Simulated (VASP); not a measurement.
A run of VASP 6.6.1 is set up as follows.

POSCAR

```
Mg
1.0
   -1.7803413965      1.7803413965      1.7803413965
    1.7803413965     -1.7803413965      1.7803413965
    1.7803413965      1.7803413965     -1.7803413965
Mg
1
Direct
    0.0000000000      0.0000000000      0.0000000000
```

Contents of INCAR.step1:

```
SYSTEM = Mg
  PREC = Accurate
  ENCUT = 660
  ISMEAR = -1
  SIGMA = 0.1
  LREAL = .False.
  LASPH = .True.
  NELM = 120
  NBANDS = 7
  GGA = PE
  ALGO = Normal
  EDIFF = 1E-5
  LWAVE = .True.
  LCHARG = .False.
  GGA_COMPAT = .False.
```

INCAR.step2

```
SYSTEM = Mg
  PREC = Accurate
  ENCUT = 660
  EDIFF = 1E-6
  ISMEAR = -1
  SIGMA = 0.1
  LREAL = .False.
  LASPH = .True.
  NELM = 120
  ALGO = Normal
  ISIF = 2
  LWAVE = .False.
  LCHARG = .True.
  METAGGA = R2SCAN
  LMIXTAU = .True.
  LELF = .True.
  LVHAR = .True.
  NBANDS = 7
  ISTART = 1
  GGA_COMPAT = .False.
```

Contents of KPOINTS:

```
regular mesh
0
Gamma
  9 9 9
  0 0 0
```

Potentials or basis: VASP PAW PBE potentials, release 64 (Mg).

The run is started by

```console
$ cat potpaw_PBE.64/Mg/POTCAR > POTCAR
$ cp INCAR.step1 INCAR
$ mpirun -np 1 vasp_std > vasp.out
$ cp INCAR.step2 INCAR
$ mpirun -np 1 vasp_std > vasp.out
```

Task: Predict the band gap on the k mesh.

Result: Zero (bands 1 and 2 overlap by 2.63 eV).

Task: What does it give for the pressure?

Result: -0.2 GPa.

Caveat: the PAW data sets were made with another functional, which shifts forces and pressure a little.

The r2SCAN single point behind this took 56 s of wall time on one MPI rank of Intel Xeon 8259CL. The host was shared with other jobs.
